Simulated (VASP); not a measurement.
## Mo3Ir2: relaxation of cell and atoms with PBE

Mo3Ir2:

```
CELL_PARAMETERS angstrom
4.64373 0.00000 0.00000
0.00000 4.64373 0.00000
0.00000 0.00000 4.64373
ATOMIC_POSITIONS crystal
Mo 0.50000 0.00000 0.00000
Mo 0.00000 0.50000 0.00000
Mo 0.00000 0.00000 0.50000
Ir 0.50000 0.50000 0.50000
Ir 0.00000 0.00000 0.00000
```

The cell was generated, and may not be a known phase.

| Property | Result |
| --- | --- |
| Program | VASP 6.6.1 |
| Task | relaxation of cell and atoms |
| Functional | PBE |
| Potentials or basis | VASP PAW PBE potentials, release 64 (Mo_sv, Ir) |
| Cutoff | 500 eV |
| k mesh | 8 × 8 × 8 |
| Occupations | gaussian, width 0.1 eV |
| Spin | no spin polarisation |
| Dipole correction | no |
| Further INCAR settings | ALGO = Normal; EDIFF = 1e-07; IBRION = 2; EDIFFG = -0.01; NSW = 100; ISIF = 3 |

| Property | Result |
| --- | --- |
| Relaxed volume | 20.21 Å³/atom |
| Relaxed cell | a = 4.658 Å, b = 4.658 Å, c = 4.658 Å, α = 90.00°, β = 90.00°, γ = 90.00° |
| Space group after relaxing (to 0.1 Å) | Pm-3m (No. 221) |
| Energy gained by relaxing | 0.9 meV/atom |
| Ionic steps | 3 |
| Pressure after relaxing | 0.0 GPa |
| Band gap on the k mesh | zero (bands 30 and 31 overlap by 2.08 eV) |

Step by step:
```tsv
step	energy change (eV)	largest force (eV/Å)	pressure (GPa)	volume (Å³)
1	0.0000	0.0000	1.55	100.14
2	0.0145	0.0000	-3.07	102.98
3	-0.0044	0.0000	-0.01	101.05
```

Final structure:
```cif
data_structure
_symmetry_space_group_name_H-M 'P 1'
_symmetry_Int_Tables_number 1
_cell_length_a 4.6578
_cell_length_b 4.6578
_cell_length_c 4.6578
_cell_angle_alpha 90.000
_cell_angle_beta 90.000
_cell_angle_gamma 90.000
_cell_volume 101.05
loop_
_atom_site_label
_atom_site_type_symbol
_atom_site_fract_x
_atom_site_fract_y
_atom_site_fract_z
_atom_site_occupancy
Mo1 Mo 0.50000 0.00000 0.00000 1
Mo2 Mo 0.00000 0.50000 0.00000 1
Mo3 Mo 0.00000 0.00000 0.50000 1
Ir1 Ir 0.50000 0.50000 0.50000 1
Ir2 Ir 0.00000 0.00000 0.00000 1
```

Levels at points of the mesh, in eV from the Fermi level:
```csv
k point,band 26,band 27,band 28,band 29,band 30,band 31,band 32,band 33,band 34,band 35
"(0.00, 0.00, 0.00)",0.30,1.27,1.27,1.27,1.29,1.29,1.29,1.40,1.40,1.40
"(0.50, 0.00, 0.00)",-0.80,-0.66,-0.66,-0.43,-0.43,0.22,0.37,0.46,1.27,1.40
"(0.50, 0.50, 0.00)",-1.52,-1.39,-1.23,-1.23,-0.95,-0.72,-0.72,-0.26,0.11,0.61
"(0.50, 0.50, 0.50)",-1.37,-1.37,-1.29,-1.29,-1.29,0.48,0.48,0.48,1.21,1.21
```

It took 4.1 min on 1 thread of Oxide Virtual Turin-like Processor, on a shared host, peak memory 0.24 GiB.

Caveat: spin-orbit coupling is left out, which moves the levels of the heavy elements.
